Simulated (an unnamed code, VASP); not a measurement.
## Two plane-wave programs on SrLi2BS4

```
B Sr Li S
1.0
    -3.17849    3.17849    3.77944
     3.17849   -3.17849    3.77944
     3.17849    3.17849   -3.77944
B Sr Li S
1 1 2 4
Direct
  0.00000 0.00000 0.00000
  0.50000 0.50000 0.00000
  0.25000 0.75000 0.50000
  0.75000 0.25000 0.50000
  0.03526 0.03526 0.41320
  0.96474 0.37794 0.00000
  0.62206 0.62206 0.58680
  0.37794 0.96474 0.00000
```

Alike in both runs: task single point; functional PBE; k mesh 4 × 4 × 4; occupations gaussian, width 0.15 eV; collinear spin.

|  | VASP | unnamed code |
| --- | --- | --- |
| version | VASP 6.6.1 | unnamed code |
| potentials or method | VASP PAW PBE potentials, release 64 (B, Sr_sv, Li_sv, S) | PAW plane waves |
| plane-wave cutoff (eV) | 520 | 420 |
| valence electrons in the cell | 43 | 43 |

|  | VASP | unnamed code | unnamed code less VASP |
| --- | --- | --- | --- |
| gap on the k mesh at the Fermi level (eV) | none | none | - |
| rms of the force components (eV/Å) | 1.164 | 1.158 | -0.0060 |

Atom by atom the forces differ by 0.006 eV/Å (rms over components). A gap of «none» marks a metal or a gap that the smearing closes. The unnamed code's warnings: no starting moments, stability check not made.

Noted on VASP's run: the cutoff is under 1.25 times that of the potentials, so the pressure is a little rough.
